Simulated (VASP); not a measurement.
# InAs (rocksalt type) (Fm-3m) in VASP: further runs

Runs on InAs (rocksalt type). Level: LDA. Tasks: single point.

All numbers are computed with VASP 6.6.1; they aren't measurements. Logs are shortened: lines on timing, memory, paths and dates and some standing lists are left out, and cuts for length are marked.

## 1. The cell of the first run

The structure is cubic, space group Fm-3m (No. 225). The conventional cell has a = 4.590 Å, b = 4.590 Å, c = 4.590 Å, α = 90.00°, β = 90.00°, γ = 90.00°. Within 3.0 Å of In (site symmetry m-3m) lie 6 As at 2.30 Å. As (site symmetry m-3m) has 6 In at 2.30 Å within 3.0 Å.

## 2. Single point, LDA (12.09 Å³/atom)

The input, POSCAR:

```
InAs
1.0
    0.0000000000      2.2950912094      2.2950912094
    2.2950912094      0.0000000000      2.2950912094
    2.2950912094      2.2950912094      0.0000000000
In As
1 1
Direct
    0.0000000000      0.0000000000      0.0000000000
    0.5000000000      0.5000000000      0.5000000000
```

The input, INCAR.step1:

```
ALGO = Normal ; EDIFF = 1E-6
ENCUT = 400 ; GGA = CA
GGA_COMPAT = False ; ISIF = 2
ISMEAR = -1 ; LASPH = True
LCHARG = True ; LORBIT = 11
LREAL = False ; LWAVE = False
NBANDS = 16 ; NEDOS = 2001
NELM = 120 ; PREC = Accurate
SIGMA = 0.1
```

The input, KPOINTS.step1:

```
k-points
0
Gamma
  13 13 13
```

The input, INCAR.step2:

```
ALGO = Normal ; EDIFF = 1E-6
ENCUT = 400 ; GGA = CA
GGA_COMPAT = False ; ICHARG = 11
ISIF = 2 ; ISMEAR = -5
LASPH = True ; LCHARG = False
LORBIT = 11 ; LREAL = False
LWAVE = False ; NEDOS = 1001
NELM = 120 ; PREC = Accurate
SIGMA = 0.1
```

The input, KPOINTS.step2:

```
k-points
0
Gamma
  20 20 20
```

Potentials or basis: VASP PAW LDA potentials, release 64 (In_d, As).

Command:

```
cat potpaw_LDA.64/In_d/POTCAR potpaw_LDA.64/As/POTCAR > POTCAR
cp INCAR.step1 INCAR
cp KPOINTS.step1 KPOINTS
mpirun -np 1 vasp_std > vasp.out
cp INCAR.step2 INCAR
cp KPOINTS.step2 KPOINTS
mpirun -np 1 vasp_std > vasp.out
```

OUTCAR:

```text
EDIFF = 1E-6
   ENCUT = 400
   GGA = CA
   ICHARG = 11
   ISIF = 2
   ISMEAR = -5
   LASPH = True
   LORBIT = 11
   LREAL = False
   NELM = 120
   PREC = Accurate

 ion  position               nearest neighbor table
   1  0.000  0.000  0.000-   2 2.30   2 2.30   2 2.30   2 2.30   2 2.30   2 2.30
   2  0.500  0.500  0.500-   1 2.30   1 2.30   1 2.30   1 2.30   1 2.30   1 2.30

  LATTYP: Found a face centered cubic cell.
 ALAT       =     4.5901824188

  Lattice vectors:

 A1 = (   0.0000000000,   2.2950912094,   2.2950912094)
 A2 = (   2.2950912094,   0.0000000000,   2.2950912094)
 A3 = (   2.2950912094,   2.2950912094,   0.0000000000)

Analysis of symmetry for initial positions (statically):
=====================================================================
 Subroutine PRICEL returns:
 Original cell was already a primitive cell.

 Routine SETGRP: Setting up the symmetry group for a
 face centered cubic supercell.

 Subroutine GETGRP returns: Found 48 space group operations
 (whereof 48 operations were pure point group operations)
 out of a pool of 48 trial point group operations.

The static configuration has the point symmetry O_h .

Analysis of symmetry for dynamics (positions and initial velocities):
=====================================================================
 Subroutine PRICEL returns:
 Original cell was already a primitive cell.

 Routine SETGRP: Setting up the symmetry group for a
 face centered cubic supercell.

 Subroutine GETGRP returns: Found 48 space group operations
 (whereof 48 operations were pure point group operations)
 out of a pool of 48 trial point group operations.

The dynamic configuration has the point symmetry O_h .

 Subroutine INISYM returns: Found 48 space group operations
 (whereof 48 operations are pure point group operations),
 and found     1 'primitive' translations

----------------------------------------------------------------------------------------

                                     Primitive cell

  volume of cell :      24.1785

  direct lattice vectors                    reciprocal lattice vectors
     0.000000000  2.295091209  2.295091209    -0.217856266  0.217856266  0.217856266
     2.295091209  0.000000000  2.295091209     0.217856266 -0.217856266  0.217856266
     2.295091209  2.295091209  0.000000000     0.217856266  0.217856266 -0.217856266

  length of vectors
     3.245749115  3.245749115  3.245749115     0.377338121  0.377338121  0.377338121

  position of ions in fractional coordinates (direct lattice)
     0.000000000  0.000000000  0.000000000
     0.500000000  0.500000000  0.500000000

[... 97 lines left out ...]
     AMIX     =   0.40;   BMIX     =  1.00
     AMIX_MAG =   1.60;   BMIX_MAG =  1.00
  volume/ion in A,a.u.               =      12.09        81.58
  Fermi-wavevector in a.u.,A,eV,Ry     =   1.483733  2.803849 29.952726  2.201463
  Thomas-Fermi vector in A             =   2.597358
   LORBIT       =     11    0 simple, 1 ext, 2 COOP (PROOUT), +10 PAW based schemes
   GGA     = CA    functional components
   LHFCALC =     F    Hartree Fock is set to
   AEXX    =    0.0000 exact exchange contribution
   IVDW    =     0    specifies the selected vdW correction
   LEPSILON=     F    determine dielectric tensor
   LRPA    =     F    only Hartree local field effects (RPA)
 non-spin polarized calculation
 Fermi weights with tetrahedron method with Bloechl corrections
  energy-cutoff  :      400.00
  volume of cell :       24.18
 maximum number of plane-waves:       459
 NGX is ok and might be reduce to    24

 number of electron      17.9999998 magnetization

 Free energy of the ion-electron system (eV)
  ---------------------------------------------------
  ext. energy  EPLUGINS =         0.00000000
  ---------------------------------------------------
  free energy    TOTEN  =        -2.03692847 eV

  energy without entropy =       -2.03692847  energy(sigma->0) =       -2.03692847

 E-fermi :  17.0171     XC(G=0): -13.7332

 val. band max:       17.2352479437   @ k =   0.4000   0.0000   0.0000
 cond. band min:      16.9480768266   @ k =  -0.4000   0.4000   0.0000
 fundamental gap:     -0.2871711171
 Fermi energy:        17.0171255294

 k-point     1 :       0.0000    0.0000    0.0000
  band No.  band energies     occupation
      1      -2.4897      2.00000
      2       0.0275      2.00000
      3       0.0275      2.00000
      4       0.0276      2.00000
      5       0.0276      2.00000
      6       0.0276      2.00000
      7      15.7801      2.00000
      8      15.7801      2.00000
      9      15.7801      2.00000
     10      23.2260      0.00000
     11      23.5076      0.00000
     12      24.7635      0.00000
     13      24.7635      0.00000
[... 354 lines left out ...]
  band No.  band energies     occupation
      1      -0.5560      2.00000
      2      -0.4235      2.00000
      3      -0.3894      2.00000
      4       0.3240      2.00000
      5       0.3776      2.00000
      6       0.9001      2.00000
      7       7.6101      2.00000
      8      15.9335      2.02298
      9      17.5689     -0.17589
     10      19.5044      0.00000
     11      20.4684      0.00000
     12      21.3863      0.00000
     13      26.1484      0.00000

 [... further k-points ...]

------------------------ aborting loop because EDIFF is reached ----------------------------------------

  FORCE on cell =-STRESS in cart. coord.  units (eV):
  Direction    XX          YY          ZZ          XY          YZ          ZX
  --------------------------------------------------------------------------------------
  -------------------------------------------------------------------------------------
  Total       28.7591676     28.7591676     28.7591676     -0.0000000      0.0000000     -0.0000000
  in kB     1905.7110368   1905.7110368   1905.7110368     -0.0000000      0.0000000     -0.0000000
  external PRESSURE =    1905.7110368 kB  Pullay stress =       0.0000000 kB

 VOLUME and BASIS-vectors are now :
 -----------------------------------------------------------------------------
  energy-cutoff  :      400.00
  volume of cell :       24.18
      direct lattice vectors                 reciprocal lattice vectors
     0.000000000  2.295091209  2.295091209    -0.217856266  0.217856266  0.217856266
     2.295091209  0.000000000  2.295091209     0.217856266 -0.217856266  0.217856266
     2.295091209  2.295091209  0.000000000     0.217856266  0.217856266 -0.217856266

 POSITION                                       TOTAL-FORCE (eV/Angst)
 -----------------------------------------------------------------------------------
      0.00000      0.00000      0.00000         0.000000      0.000000     -0.000000
      2.29509      2.29509      2.29509        -0.000000      0.000000      0.000000
 -----------------------------------------------------------------------------------
    total drift:                                0.000000     -0.000000     -0.000000

  FREE ENERGIE OF THE ION-ELECTRON SYSTEM (eV)
  ---------------------------------------------------
  free  energy   TOTEN  =        -2.0369284725 eV

  energy  without entropy=       -2.0369284725  energy(sigma->0) =       -2.03692847

 total charge

# of ion       s       p       d       tot
------------------------------------------
    1        1.015   1.439  10.163  12.617
    2        1.285   2.067   0.145   3.496
--------------------------------------------------
tot          2.300   3.506  10.308  16.114
```

OUTCAR.step1:

```text
EDIFF = 1E-6
   ENCUT = 400
   GGA = CA
   ISIF = 2
   ISMEAR = -1
   LASPH = True
[... 681 lines left out ...]
    total drift:                                0.000000     -0.000000     -0.000000

  FREE ENERGIE OF THE ION-ELECTRON SYSTEM (eV)
  ---------------------------------------------------
  free  energy   TOTEN  =        -2.0506563158 eV

  energy  without entropy=       -2.0387106012  energy(sigma->0) =       -2.04468346

 total charge

# of ion       s       p       d       tot
------------------------------------------
    1        1.015   1.438  10.163  12.616
    2        1.286   2.066   0.145   3.497
--------------------------------------------------
tot          2.301   3.504  10.308  16.113
```

OSZICAR.step1:

```text
N       E                     dE             d eps       ncg     rms          rms(c)
DAV:   1     0.101546996929E+03    0.10155E+03   -0.71925E+03  2848   0.131E+03
DAV:   2     0.182110631394E+01   -0.99726E+02   -0.95053E+02  3088   0.294E+02
DAV:   3    -0.274778220980E+01   -0.45689E+01   -0.45365E+01  3448   0.627E+01
DAV:   4    -0.281720805416E+01   -0.69426E-01   -0.69395E-01  3280   0.704E+00
DAV:   5    -0.281987739975E+01   -0.26693E-02   -0.26693E-02  3928   0.133E+00    0.140E+01
DAV:   6    -0.223261789612E+01    0.58726E+00   -0.45075E-01  4160   0.219E+01    0.691E+00
DAV:   7    -0.206385755640E+01    0.16876E+00   -0.22976E-01  4320   0.910E+00    0.120E+00
DAV:   8    -0.205236853476E+01    0.11489E-01   -0.25160E-02  3672   0.250E+00    0.738E-01
DAV:   9    -0.205108511931E+01    0.12834E-02   -0.16381E-03  3880   0.340E-01    0.463E-01
DAV:  10    -0.205067395644E+01    0.41116E-03   -0.31972E-04  3536   0.394E-01    0.154E-01
DAV:  11    -0.205066947847E+01    0.44780E-05   -0.34127E-05  3552   0.891E-02    0.175E-01
DAV:  12    -0.205065619039E+01    0.13288E-04   -0.22079E-05  3376   0.373E-02    0.145E-02
DAV:  13    -0.205065631575E+01   -0.12536E-06   -0.13775E-06  2944   0.712E-03
   1 F= -.20506563E+01 E0= -.20446835E+01  d E =-.119457E-01
```

It took 88 s on 1 thread of Intel Xeon 8259CL, shared host; peak memory 0.18 GiB.

What came out:

```yaml
Valence_electrons_inside_the_program's_atomic_spheres: In 12.62; As 3.50
```

Levels at points of the mesh, in eV from the Fermi level:
| k point | band 5 | band 6 | band 7 | band 8 | band 9 | band 10 | band 11 | band 12 | band 13 |
| --- | --- | --- | --- | --- | --- | --- | --- | --- | --- |
| (0.00, 0.00, 0.00) | -16.99 | -16.99 | -1.24 | -1.24 | -1.24 | 6.21 | 6.49 | 7.75 | 7.75 |
| (0.50, 0.00, 0.00) | -16.54 | -15.08 | -11.42 | 0.56 | 0.56 | 1.81 | 2.79 | 2.79 | 8.66 |
| (0.50, 0.50, 0.00) | -16.37 | -10.73 | -10.54 | -5.67 | -5.67 | -2.12 | 2.32 | 15.01 | 15.06 |

Caveat: spin-orbit coupling is left out, which moves the levels of the heavy elements.

## 3. Single point, LDA (21.98 Å³/atom)

This run uses another cell than the first one, of 21.98 Å³/atom.

The input, POSCAR:

```
InAs
1.0
    0.0000000000      2.8012103332      2.8012103332
    2.8012103332      0.0000000000      2.8012103332
    2.8012103332      2.8012103332      0.0000000000
In As
1 1
Direct
    0.0000000000      0.0000000000      0.0000000000
    0.5000000000      0.5000000000      0.5000000000
```

The input, INCAR.step1:

```
  PREC = Accurate
  ENCUT = 400
  EDIFF = 1E-6
  ISMEAR = -1
  SIGMA = 0.1
  LREAL = F
  LASPH = T
  NELM = 120
  ALGO = Normal
  ISIF = 2
  LWAVE = F
  LCHARG = T
  GGA = CA
  NBANDS = 16
  GGA_COMPAT = F
  NEDOS = 2001
  LORBIT = 11
```

The input, KPOINTS.step1:

```
Automatic mesh
0
Gamma
  13 13 13
```

The input, INCAR.step2:

```
  PREC = Accurate
  ENCUT = 400
  EDIFF = 1E-6
  ISMEAR = -5
  SIGMA = 0.1
  LREAL = F
  LASPH = T
  NELM = 120
  ALGO = Normal
  ISIF = 2
  LWAVE = F
  LCHARG = F
  GGA = CA
  LORBIT = 11
  NEDOS = 1001
  ICHARG = 11
  GGA_COMPAT = F
```

The input, KPOINTS.step2:

```
Automatic mesh
0
Gamma
  20 20 20
```

Potentials or basis: VASP PAW LDA potentials, release 64 (In_d, As).

Command:

```
cat potpaw_LDA.64/In_d/POTCAR potpaw_LDA.64/As/POTCAR > POTCAR
cp INCAR.step1 INCAR
cp KPOINTS.step1 KPOINTS
mpirun -np 1 vasp_std > vasp.out
cp INCAR.step2 INCAR
cp KPOINTS.step2 KPOINTS
mpirun -np 1 vasp_std > vasp.out
```

OUTCAR:

```text
PREC = Accurate
   ENCUT = 400
   EDIFF = 1E-6
   ISMEAR = -5
   LREAL = F
   LASPH = T
   NELM = 120
   ISIF = 2
   GGA = CA
   LORBIT = 11
   ICHARG = 11

 ion  position               nearest neighbor table
   1  0.000  0.000  0.000-   2 2.80   2 2.80   2 2.80   2 2.80   2 2.80   2 2.80
   2  0.500  0.500  0.500-   1 2.80   1 2.80   1 2.80   1 2.80   1 2.80   1 2.80

  LATTYP: Found a face centered cubic cell.
 ALAT       =     5.6024206664

[... 580 lines left out ...]
  -------------------------------------------------------------------------------------
  Total       -0.0415581     -0.0415581     -0.0415581      0.0000000      0.0000000      0.0000000
  in kB       -1.5146047     -1.5146047     -1.5146047      0.0000000      0.0000000      0.0000000
  external PRESSURE =      -1.5146047 kB  Pullay stress =       0.0000000 kB

 VOLUME and BASIS-vectors are now :
 -----------------------------------------------------------------------------
  energy-cutoff  :      400.00
  volume of cell :       43.96
      direct lattice vectors                 reciprocal lattice vectors
     0.000000000  2.801210333  2.801210333    -0.178494272  0.178494272  0.178494272
     2.801210333  0.000000000  2.801210333     0.178494272 -0.178494272  0.178494272
     2.801210333  2.801210333  0.000000000     0.178494272  0.178494272 -0.178494272

 POSITION                                       TOTAL-FORCE (eV/Angst)
 -----------------------------------------------------------------------------------
      0.00000      0.00000      0.00000         0.000000     -0.000000      0.000000
      2.80121      2.80121      2.80121        -0.000000      0.000000     -0.000000
 -----------------------------------------------------------------------------------
    total drift:                               -0.000000      0.000000      0.000000

  FREE ENERGIE OF THE ION-ELECTRON SYSTEM (eV)
  ---------------------------------------------------
  free  energy   TOTEN  =        -8.7626697970 eV

  energy  without entropy=       -8.7626697970  energy(sigma->0) =       -8.76266980

 total charge

# of ion       s       p       d       tot
------------------------------------------
    1        0.891   0.632   9.888  11.411
    2        1.268   1.484   0.028   2.780
--------------------------------------------------
tot          2.159   2.116   9.916  14.191
```

OSZICAR.step1:

```text
N       E                     dE             d eps       ncg     rms          rms(c)
DAV:   1     0.992337628307E+02    0.99234E+02   -0.72295E+03  2736   0.108E+03
DAV:   2    -0.298396918060E+01   -0.10222E+03   -0.98226E+02  2976   0.273E+02
DAV:   3    -0.885132864691E+01   -0.58674E+01   -0.58115E+01  3472   0.665E+01
DAV:   4    -0.897985982672E+01   -0.12853E+00   -0.12847E+00  3304   0.100E+01
DAV:   5    -0.898530072558E+01   -0.54409E-02   -0.54408E-02  3960   0.180E+00    0.427E+00
DAV:   6    -0.879798581270E+01    0.18731E+00   -0.29663E-01  3896   0.102E+01    0.232E+00
DAV:   7    -0.878195548439E+01    0.16030E-01   -0.52123E-02  4056   0.235E+00    0.705E-01
DAV:   8    -0.877957322380E+01    0.23823E-02   -0.42679E-03  3544   0.904E-01    0.137E-01
DAV:   9    -0.877943634730E+01    0.13688E-03   -0.34601E-04  3696   0.277E-01    0.900E-02
DAV:  10    -0.877943487510E+01    0.14722E-05   -0.25882E-05  3792   0.437E-02    0.499E-02
DAV:  11    -0.877943460315E+01    0.27195E-06   -0.26765E-06  3416   0.210E-02
   1 F= -.87794346E+01 E0= -.87627691E+01  d E =-.333310E-01
```

It took 2.8 min on 1 thread of Intel Xeon 8259CL, shared host; peak memory 0.23 GiB.

Results:

| Quantity | Value |
| --- | --- |
| Valence electrons inside the program's atomic spheres | In 11.41; As 2.78 |

Caveat: spin-orbit coupling is left out, which moves the levels of the heavy elements.
